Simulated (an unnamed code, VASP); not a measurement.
One calculation of Li2MgGeS4, two programs

POSCAR

```
Li2MgGeS4
1.0
   -2.6960198895      2.6960198895      5.4995293845
    2.6960198895     -2.6960198895      5.4995293845
    2.6960198895      2.6960198895     -5.4995293845
Li Mg Ge S
2 1 1 4
Direct
    0.7500000000      0.2500000000      0.5000000000
    0.2500000000      0.7500000000      0.5000000000
    0.0000000000      0.0000000000      0.0000000000
    0.5000000000      0.5000000000      0.0000000000
    0.8513716008      0.8513716008      0.4610004513
    0.1486283992      0.6096288506      0.0000000000
    0.6096288506      0.1486283992      0.0000000000
    0.3903711494      0.3903711494      0.5389995487
```

File INCAR.step1:

```
SYSTEM = Li2MgGeS4
ALGO     = Normal         ! electronic algorithm
EDIFF    = 1E-4           ! SCF threshold, eV
ENCUT    = 520            ! plane-wave cutoff, eV
GGA      = PE             ! functional
ISMEAR   = 0              ! smearing method
LASPH    = .TRUE.         ! aspherical terms in the spheres
LCHARG   = .FALSE.        ! write CHGCAR
LREAL    = .FALSE.        ! projectors in reciprocal space
LWAVE    = .TRUE.         ! write WAVECAR
NBANDS   = 33             ! bands
NELM     = 60             ! most SCF steps
PREC     = Accurate       ! precision mode
SIGMA    = 0.01           ! smearing width, eV
```

Contents of INCAR.step2:

```
SYSTEM = Li2MgGeS4
ALGO     = Normal         ! electronic algorithm
EDIFF    = 1E-7           ! SCF threshold, eV
ENCUT    = 520            ! plane-wave cutoff, eV
ISIF     = 2              ! what is computed and relaxed
ISMEAR   = 0              ! smearing method
ISTART   = 1            
LASPH    = .TRUE.         ! aspherical terms in the spheres
LCHARG   = .FALSE.        ! write CHGCAR
LMIXTAU  = .TRUE.       
LREAL    = .FALSE.        ! projectors in reciprocal space
LWAVE    = .FALSE.        ! write WAVECAR
METAGGA  = R2SCAN         ! meta-GGA
NBANDS   = 33             ! bands
NELM     = 60             ! most SCF steps
PREC     = Accurate       ! precision mode
SIGMA    = 0.01           ! smearing width, eV
```

Contents of KPOINTS:

```
k-points
0
G
  6 6 6
  0 0 0
```

Input for the unnamed code:

```yaml
crystal:
  lattice:
    - [-2.6960198895, 2.6960198895, 5.4995293845]
    - [2.6960198895, -2.6960198895, 5.4995293845]
    - [2.6960198895, 2.6960198895, -5.4995293845]
  atoms:
    - { symbol: Li, position: [0.75, 0.25, 0.5] }
    - { symbol: Li, position: [0.25, 0.75, 0.5] }
    - { symbol: Mg, position: [0.0, 0.0, 0.0] }
    - { symbol: Ge, position: [0.5, 0.5, 0.0] }
    - { symbol: S, position: [0.8513716008, 0.8513716008, 0.4610004513] }
    - { symbol: S, position: [0.1486283992, 0.6096288506, 0.0] }
    - { symbol: S, position: [0.6096288506, 0.1486283992, 0.0] }
    - { symbol: S, position: [0.3903711494, 0.3903711494, 0.5389995487] }
kpoints:
  mp_grid: { grid: [6, 6, 6] }
hamiltonian:
  xc: r2scan
scf:
  occupations: { method: fixed }
  n_extra_bands: 6
output:
  forces: true
  stress: true
  eigenvalues: true
```

Alike in both runs: task single point; functional r2SCAN; k mesh 6 × 6 × 6; no spin polarisation.

|  | VASP | unnamed code |
| --- | --- | --- |
| version | VASP 6.6.1 | unnamed code |
| potentials or method | VASP PAW PBE potentials, release 64 (Li_sv, Mg, Ge_d, S) | plane waves, PAW |
| plane-wave cutoff (eV) | 520 | 500 |
| occupations | gaussian, width 0.01 eV | fixed |
| valence electrons in the cell | 46 | 54 |

|  | VASP | unnamed code | unnamed code less VASP |
| --- | --- | --- | --- |
| gap on the k mesh at the Fermi level (eV) | 3.20 | 3.20 | -0.007 |
| rms of the force components (eV/Å) | 0.093 | 0.093 | +0.0002 |

VASP's potentials were made for PBE, not for r2SCAN. Atom by atom the forces differ by 0.007 eV/Å (rms over components). VASP's potentials hold 46 valence electrons a cell and the unnamed code's 54, so a difference there can come from the potentials and not from the codes.

Noted on VASP's run: the cutoff is under 1.25 times that of the potentials, so the pressure is a little rough.

How long it took:

- unnamed code: 19 s of wall time on 2 threads of an Arm Neoverse V1, started by `dft run input.yaml --threads 2 --pin off --max-ram 3686MiB --backend cpu --events-out ev --progress --plain --runs-dir out`.

Each time is that of a single run on a host shared with other jobs, which can slow it. A time includes anything else that the run computed. The unnamed code was a development build. These times show the scale of the cost.
